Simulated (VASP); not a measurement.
Here is a VASP 6.6.1 calculation.

POSCAR

```
BAs
1.0
    0.0000000000      2.3919171962      2.4875938840
    2.3919171962      0.0000000000      2.4875938840
    2.3919171962      2.3919171962      0.0000000000
B As
1 1
Direct
    0.0000000000      0.0000000000      0.0000000000
    0.7500000000      0.7500000000      0.7500000000
```

File INCAR.step1:

```
SYSTEM = BAs
PREC     = Accurate       ! precision mode
ENCUT    = 520            ! plane-wave cutoff, eV
ISMEAR   = 0              ! smearing method
SIGMA    = 0.05           ! smearing width, eV
LREAL    = .False.        ! projectors in reciprocal space
LASPH    = .True.         ! aspherical terms in the spheres
NELM     = 100            ! most SCF steps
NBANDS   = 11             ! bands
GGA      = PE             ! functional
ALGO     = Normal         ! electronic algorithm
EDIFF    = 1E-4           ! SCF threshold, eV
LWAVE    = .True.         ! write WAVECAR
LCHARG   = .False.        ! write CHGCAR
```

The input INCAR.step2:

```
SYSTEM = BAs
PREC     = Accurate       ! precision mode
ENCUT    = 520            ! plane-wave cutoff, eV
EDIFF    = 1E-7           ! SCF threshold, eV
ISMEAR   = 0              ! smearing method
SIGMA    = 0.05           ! smearing width, eV
LREAL    = .False.        ! projectors in reciprocal space
LASPH    = .True.         ! aspherical terms in the spheres
NELM     = 100            ! most SCF steps
ALGO     = Normal         ! electronic algorithm
ISIF     = 2              ! what is computed and relaxed
LWAVE    = .False.        ! write WAVECAR
LCHARG   = .False.        ! write CHGCAR
METAGGA  = R2SCAN         ! meta-GGA
LMIXTAU  = .True.       
NBANDS   = 11             ! bands
ISTART   = 1
```

File KPOINTS:

```
Automatic mesh
0
Gamma
  10 10 10
  0 0 0
```

Potentials or basis: VASP PAW PBE potentials, release 64 (B, As).

Run with:

```console
$ cat potpaw_PBE.64/B/POTCAR potpaw_PBE.64/As/POTCAR > POTCAR
$ cp INCAR.step1 INCAR
$ mpirun -np 1 vasp_std > vasp.out
$ cp INCAR.step2 INCAR
$ mpirun -np 1 vasp_std > vasp.out
```

(1) Estimate the band gap on the k mesh.

(2) Estimate the pressure.

Results:

(1) 1.11 eV (least direct gap 3.18 eV).

(2) -4.9 GPa.

Caveat: the cell differs from its parent crystal (strain +0.000 along x and y, +0.040 along z); the stress differs along the axes, from -11 to -2 GPa; the PAW data sets were made with another functional, which shifts forces and pressure a little.

Timing: the r2SCAN single point behind this (2 atoms in its input) needed 2.1 min on one MPI rank of AMD EPYC 7R13 (Zen 3). The host was shared, so the time is rough.
